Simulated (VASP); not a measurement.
Wanted: the native input for a VASP 6.6.1 run.

| Property | Result |
| --- | --- |
| Task | single point |
| Functional | PBE |
| Potentials or basis | VASP PAW PBE potentials, release 64 (Zr_sv, Ge_d, Te) |
| Cutoff | 500 eV |
| k mesh | 3 × 3 × 3 |
| Occupations | gaussian, width 0.2 eV |
| Spin | no spin polarisation |
| Dipole correction | no |
| Further INCAR settings | ALGO = Normal; EDIFF = 1e-06; NBANDS = 47 |

The structure of Zr3GeTe4 lies in POSCAR:

```
Zr3GeTe4
1.0
   -3.6060854997      3.6060854997      3.6895673216
    3.6060854997     -3.6060854997      3.6895673216
    3.6060854997      3.6060854997     -3.6895673216
Zr Ge Te
3 1 4
Direct
    0.5000000000      0.0000000000      0.5000000000
    0.0000000000      0.5000000000      0.5000000000
    0.5000000000      0.5000000000      0.0000000000
    0.0000000000      0.0000000000      0.0000000000
    0.5150582088      0.5150582088      0.4750862729
    0.0399719360      0.0399719360      0.5249137271
    0.4849417912      0.9600280640      0.0000000000
    0.9600280640      0.4849417912      0.0000000000
```

The cell was generated, and may not be a known phase.

These files were run (other wordings do the same):

INCAR

```
  PREC = Accurate
  ENCUT = 500
  EDIFF = 1E-6
  ISMEAR = 0
  SIGMA = 0.2
  LREAL = F
  LASPH = T
  NELM = 120
  ALGO = Normal
  ISIF = 2
  LWAVE = F
  LCHARG = F
  GGA = PE
  NBANDS = 47
  GGA_COMPAT = F
```

KPOINTS

```
regular mesh
0
Gamma
  3 3 3
```

Potentials or basis: VASP PAW PBE potentials, release 64 (Zr_sv, Ge_d, Te).

Run with:

```console
$ cat potpaw_PBE.64/Zr_sv/POTCAR potpaw_PBE.64/Ge_d/POTCAR potpaw_PBE.64/Te/POTCAR > POTCAR
$ mpirun -np 1 vasp_std > vasp.out
```

Results of the run:

```json
{"Pressure": "-0.1 GPa", "Largest force": "0.026 eV/Å", "Band gap on the k mesh": "zero (bands 37 and 38 overlap by 0.28 eV)"}
```

Caveat: the k points lie up to 0.41 Å⁻¹ apart; spin-orbit coupling is left out, which moves the levels of the heavy elements.

It took 96 s on 1 thread of Intel Xeon 8481C, on a shared host, peak memory 0.33 GiB.
